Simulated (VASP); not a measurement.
# AlGa3N2 (P6/mmm) in VASP: notebook

The runs below take AlGa3N2 through single point, with PBE.

Everything below comes from runs of VASP 6.6.1. Logs are shortened: lines on timing, memory, paths and dates and some standing lists are left out, and cuts for length are marked.

## Step 1: The cell of the first run

It takes space group P6/mmm (No. 191, hexagonal). The conventional cell has a = 6.383 Å, b = 6.383 Å, c = 3.682 Å, α = 90.00°, β = 90.00°, γ = 120.00°. Within 4.2 Å of Al (site symmetry 6/mmm) lie 6 Ga at 3.19 Å and 2 Al at 3.68 Å and 6 N at 3.69 Å. Within 2.4 Å of Ga (site symmetry mmm) lie 2 N at 1.84 Å. N (site symmetry -6m2) has 3 Ga at 1.84 Å within 2.4 Å.

The cell was generated, and may not be a known phase.

## Step 2: Single point, PBE

Input file INCAR:

```
SYSTEM = AlGa3N2
PREC     = Accurate       ! precision mode
ENCUT    = 600            ! plane-wave cutoff, eV
EDIFF    = 1E-6           ! SCF threshold, eV
ISMEAR   = 0              ! smearing method
SIGMA    = 0.15           ! smearing width, eV
LREAL    = .False.        ! projectors in reciprocal space
LASPH    = .True.         ! aspherical terms in the spheres
NELM     = 120            ! most SCF steps
ALGO     = Normal         ! electronic algorithm
ISIF     = 2              ! what is computed and relaxed
LWAVE    = .False.        ! write WAVECAR
LCHARG   = .True.         ! write CHGCAR
GGA      = PE             ! functional
LELF     = .True.         ! ELF
LVHAR    = .True.       
NBANDS   = 35             ! bands
GGA_COMPAT= .False.
```

Input file KPOINTS:

```
Automatic mesh
0
Gamma
  3 3 3
  0 0 0
```

Input file POSCAR:

```
AlGa3N2
1.0
    6.3826603198      0.0000000000      0.0000000000
   -3.1913301599      5.5275459807      0.0000000000
    0.0000000000      0.0000000000      3.6819686533
Al Ga N
1 3 2
Direct
    0.0000000000      0.0000000000      0.0000000000
    0.5000000000      0.0000000000      0.0000000000
    0.0000000000      0.5000000000      0.0000000000
    0.5000000000      0.5000000000      0.0000000000
    0.3333333333      0.6666666667      0.0000000000
    0.6666666667      0.3333333333      0.0000000000
```

Potentials or basis: VASP PAW PBE potentials, release 64 (Al, Ga_d, N).

Launch:

```
$ cat potpaw_PBE.64/Al/POTCAR potpaw_PBE.64/Ga_d/POTCAR potpaw_PBE.64/N/POTCAR > POTCAR
$ mpirun -np 1 vasp_std > vasp.out
```

OUTCAR:

```text
SYSTEM = AlGa3N2
   PREC = Accurate
   ENCUT = 600
   EDIFF = 1E-6
   ISMEAR = 0
   LREAL = .False.
   LASPH = .True.
   NELM = 120
   ISIF = 2
   GGA = PE

 ion  position               nearest neighbor table
   1  0.000  0.000  0.000-
   2  0.500  0.000  0.000-   5 1.84   6 1.84
   3  0.000  0.500  0.000-   5 1.84   6 1.84
   4  0.500  0.500  0.000-   5 1.84   6 1.84
   5  0.333  0.667  0.000-   3 1.84   2 1.84   4 1.84
   6  0.667  0.333  0.000-   3 1.84   2 1.84   4 1.84

  LATTYP: Found a hexagonal cell.
 ALAT       =     6.3826603198
 C/A-ratio  =     0.5768705318

  Lattice vectors:

 A1 = (   6.3826603198,   0.0000000000,   0.0000000000)
 A2 = (  -3.1913301599,   5.5275459807,   0.0000000000)
 A3 = (   0.0000000000,   0.0000000000,   3.6819686533)

Analysis of symmetry for initial positions (statically):
=====================================================================
 Subroutine PRICEL returns:
 Original cell was already a primitive cell.

 Routine SETGRP: Setting up the symmetry group for a
 hexagonal supercell.

 Subroutine GETGRP returns: Found 24 space group operations
 (whereof 24 operations were pure point group operations)
 out of a pool of 24 trial point group operations.

The static configuration has the point symmetry D_6h.

Analysis of symmetry for dynamics (positions and initial velocities):
=====================================================================
 Subroutine PRICEL returns:
 Original cell was already a primitive cell.

 Routine SETGRP: Setting up the symmetry group for a
 hexagonal supercell.

 Subroutine GETGRP returns: Found 24 space group operations
 (whereof 24 operations were pure point group operations)
 out of a pool of 24 trial point group operations.

The dynamic configuration has the point symmetry D_6h.

 Subroutine INISYM returns: Found 24 space group operations
 (whereof 24 operations are pure point group operations),
 and found     1 'primitive' translations

----------------------------------------------------------------------------------------

                                     Primitive cell

  volume of cell :     129.9015

  direct lattice vectors                    reciprocal lattice vectors
     6.382660320  0.000000000  0.000000000     0.156674482  0.090456054  0.000000000
    -3.191330160  5.527545981  0.000000000     0.000000000  0.180912109  0.000000000
     0.000000000  0.000000000  3.681968653     0.000000000  0.000000000  0.271593839

  length of vectors
     6.382660320  6.382660320  3.681968653     0.180912109  0.180912109  0.271593839

  position of ions in fractional coordinates (direct lattice)
     0.000000000  0.000000000  0.000000000
     0.500000000  0.000000000  0.000000000
     0.000000000  0.500000000  0.000000000
     0.500000000  0.500000000  0.000000000
     0.333333333  0.666666667  0.000000000
     0.666666667  0.333333333  0.000000000

  ion indices of the primitive-cell ions
   primitive index   ion index
                 1           1
                 2           2
                 3           3
                 4           4
                 5           5
                 6           6

----------------------------------------------------------------------------------------

 KPOINTS: Automatic mesh

Automatic generation of k-mesh.
 Grid dimensions read from file:
 generate k-points for:    3    3    3

 Generating k-lattice:

  Cartesian coordinates                     Fractional coordinates (reciprocal lattice)
     0.052224827  0.030152018  0.000000000     0.333333333  0.000000000  0.000000000
     0.000000000  0.060304036  0.000000000     0.000000000  0.333333333  0.000000000
     0.000000000  0.000000000  0.090531280     0.000000000  0.000000000  0.333333333

  Length of vectors
     0.060304036  0.060304036  0.090531280

  Shift w.r.t. Gamma in fractional coordinates (k-lattice)
     0.000000000  0.000000000  0.000000000

 Subroutine IBZKPT returns following result:
 ===========================================

 Found      6 irreducible k-points:

 Following reciprocal coordinates:
            Coordinates               Weight
  0.000000  0.000000  0.000000      1.000000
  0.333333  0.000000  0.000000      6.000000
  0.333333  0.333333  0.000000      2.000000
  0.000000  0.000000  0.333333      2.000000
  0.333333  0.000000  0.333333     12.000000
  0.333333  0.333333  0.333333      4.000000
   k-points           NKPTS =      6   k-points in BZ     NKDIM =      6   number of bands    NBANDS=     35
   number of dos      NEDOS =    301   number of ions     NIONS =      6
   total plane-waves  NPLWV =  87480
   dimension x,y,z NGX =    54 NGY =   54 NGZ =   30
   dimension x,y,z NGXF=   108 NGYF=  108 NGZF=   60
   ions per type =               1   3   2
   NGX,Y,Z   is equivalent  to a cutoff of  14.07, 14.07, 13.55 a.u.
   NGXF,Y,Z  is equivalent  to a cutoff of  28.13, 28.13, 27.09 a.u.
 SYSTEM =  AlGa3N2
   PREC   = accura    normal or accurate (medium, high low for compatibility)
   ISTART =      0    job   : 0-new  1-cont  2-samecut
   ICHARG =      2    charge: 1-file 2-atom 10-const
   ISPIN  =      1    spin polarized calculation?
   LNONCOLLINEAR =      F non collinear calculations
   LSORBIT =      F    spin-orbit coupling
   LASPH  =      T    aspherical Exc in radial PAW
   ENCUT  =  600.0 eV  44.10 Ry    6.64 a.u.  12.75 12.75  7.35*2*pi/ulx,y,z
   NELM   =    120;   NELMIN=  2; NELMDL= -5     # of ELM steps
   EDIFF  = 0.1E-05   stopping-criterion for ELM
   LREAL  =      F    real-space projection
[... 7 lines left out ...]
   TEBEG  =    0.0;   TEEND  =   0.0 temperature during run
   PSTRESS=    0.0 pullay stress
   NELECT =      52.0000    total number of electrons
   NUPDOWN=      -1.0000    fix difference up-down
   EMIN   =  10.00;   EMAX   =-10.00  energy-range for DOS
   EFERMI =   0.00;   METHOD = LEGACY
   ISMEAR =     0;   SIGMA  =   0.15  broadening in eV -4-tet -1-fermi 0-gaus
   EFERMI_NEDOS =   21; number of points for ismear=-14 and -15
   IALGO  =     38    algorithm
   IMIX   =      4    mixing-type and parameters
     AMIX     =   0.40;   BMIX     =  1.00
     AMIX_MAG =   1.60;   BMIX_MAG =  1.00
  volume/ion in A,a.u.               =      21.65       146.10
  Fermi-wavevector in a.u.,A,eV,Ry     =   1.206529  2.280010 19.806178  1.455713
  Thomas-Fermi vector in A             =   2.342194
   LORBIT       =      0    0 simple, 1 ext, 2 COOP (PROOUT), +10 PAW based schemes
   GGA     = PE    functional components
   LHFCALC =     F    Hartree Fock is set to
   AEXX    =    0.0000 exact exchange contribution
   IVDW    =     0    specifies the selected vdW correction
   LEPSILON=     F    determine dielectric tensor
   LRPA    =     F    only Hartree local field effects (RPA)
 non-spin polarized calculation
 Gauss-broadening in eV      SIGMA  =   0.15
  energy-cutoff  :      600.00
  volume of cell :      129.90
 maximum number of plane-waves:      4365
 NGX is ok and might be reduce to    54

 number of electron      52.0000009 magnetization

 Free energy of the ion-electron system (eV)
  ---------------------------------------------------
  ext. energy  EPLUGINS =         0.00000000
  ---------------------------------------------------
  free energy    TOTEN  =       -24.81061872 eV

  energy without entropy =      -24.74563170  energy(sigma->0) =      -24.77812521

 E-fermi :   3.1034     XC(G=0):  -8.8934

 val. band max:        3.0481762365   @ k =   0.3333   0.0000   0.3333
 cond. band min:       3.2709971793   @ k =   0.3333   0.0000   0.3333
 fundamental gap:      0.2228209428
 Fermi energy:         3.1034497591

 k-point     1 :       0.0000    0.0000    0.0000
  band No.  band energies     occupation
      1     -14.8010      2.00000
      2     -12.6926      2.00000
      3     -12.6926      2.00000
      4     -12.4959      2.00000
      5     -12.4560      2.00000
      6     -12.4560      2.00000
[... 27 lines left out ...]
     34       8.4685      0.00000
     35       9.0236      0.00000

 k-point     2 :       0.3333    0.0000    0.0000
  band No.  band energies     occupation
      1     -14.5511      2.00000
      2     -13.5780      2.00000
      3     -12.6557      2.00000
      4     -12.4889      2.00000
      5     -12.4721      2.00000
      6     -12.4557      2.00000
[... 27 lines left out ...]
     34       8.6692      0.00000
     35       9.2595      0.00000

 k-point     3 :       0.3333    0.3333    0.0000
  band No.  band energies     occupation
      1     -14.1426      2.00000
      2     -14.1426      2.00000
      3     -12.6224      2.00000
      4     -12.4794      2.00000
      5     -12.4794      2.00000
      6     -12.4544      2.00000
[... 27 lines left out ...]
     34       8.8108      0.00000
     35       8.8115      0.00000

 k-point     4 :       0.0000    0.0000    0.3333
  band No.  band energies     occupation
      1     -14.7612      2.00000
      2     -12.6871      2.00000
      3     -12.6871      2.00000
      4     -12.4742      2.00000
      5     -12.4667      2.00000
      6     -12.4667      2.00000
[... 27 lines left out ...]
     34       7.6115      0.00000
     35       7.6115      0.00000

 k-point     5 :       0.3333    0.0000    0.3333
  band No.  band energies     occupation
      1     -14.5128      2.00000
      2     -13.5445      2.00000
      3     -12.6492      2.00000
      4     -12.4674      2.00000
      5     -12.4664      2.00000
      6     -12.4600      2.00000
[... 27 lines left out ...]
     34       6.9917      0.00000
     35       8.7334      0.00000

 k-point     6 :       0.3333    0.3333    0.3333
  band No.  band energies     occupation
      1     -14.1065      2.00000
      2     -14.1065      2.00000
      3     -12.6146      2.00000
      4     -12.4650      2.00000
      5     -12.4577      2.00000
      6     -12.4577      2.00000
[... 27 lines left out ...]
     34       8.6775      0.00000
     35       9.6234      0.00000

------------------------ aborting loop because EDIFF is reached ----------------------------------------

  FORCE on cell =-STRESS in cart. coord.  units (eV):
  Direction    XX          YY          ZZ          XY          YZ          ZX
  --------------------------------------------------------------------------------------
  -------------------------------------------------------------------------------------
  Total        0.2778078      0.2778078     -0.0207748      0.0000000      0.0000000      0.0000000
  in kB        3.4264216      3.4264216     -0.2562324      0.0000000      0.0000000      0.0000000
  external PRESSURE =       2.1988702 kB  Pullay stress =       0.0000000 kB

 VOLUME and BASIS-vectors are now :
 -----------------------------------------------------------------------------
  energy-cutoff  :      600.00
  volume of cell :      129.90
      direct lattice vectors                 reciprocal lattice vectors
     6.382660320  0.000000000  0.000000000     0.156674482  0.090456054  0.000000000
    -3.191330160  5.527545981  0.000000000     0.000000000  0.180912109  0.000000000
     0.000000000  0.000000000  3.681968653     0.000000000  0.000000000  0.271593839

 POSITION                                       TOTAL-FORCE (eV/Angst)
 -----------------------------------------------------------------------------------
      0.00000      0.00000      0.00000        -0.000000      0.000000      0.000000
      3.19133      0.00000      0.00000        -0.000000      0.000000      0.000000
     -1.59567      2.76377      0.00000        -0.000000      0.000000      0.000000
      1.59567      2.76377      0.00000        -0.000000      0.000000      0.000000
     -0.00000      3.68503      0.00000         0.000000      0.000000     -0.000000
      3.19133      1.84252      0.00000        -0.000000     -0.000000      0.000000
 -----------------------------------------------------------------------------------
    total drift:                                0.000000     -0.000000      0.000000

  FREE ENERGIE OF THE ION-ELECTRON SYSTEM (eV)
  ---------------------------------------------------
  free  energy   TOTEN  =       -24.8106187219 eV

  energy  without entropy=      -24.7456317033  energy(sigma->0) =      -24.77812521
```

It took 60 s on 1 thread of Intel Xeon (Emerald Rapids), shared host; peak memory 0.28 GiB.

What came out:

```
Free energy            : -24.8106 eV
Pressure               : 0.2 GPa
Band gap on the k mesh : zero (bands 26 and 27 overlap by 0.42 eV)
```

Levels at points of the mesh, in eV from the Fermi level:
```tsv
k point	band 24	band 25	band 26	band 27	band 28	band 29
(0.00, 0.00, 0.00)	-1.91	-1.02	-1.02	-0.47	2.42	2.42
```

Caveat: the k points lie up to 0.57 Å⁻¹ apart; semilocal functionals underestimate gaps, and a narrow one can read as zero.

(Part 1 of 2 ends here.)

The gap in the log of VASP goes by the Fermi energy; the results here count the filled bands.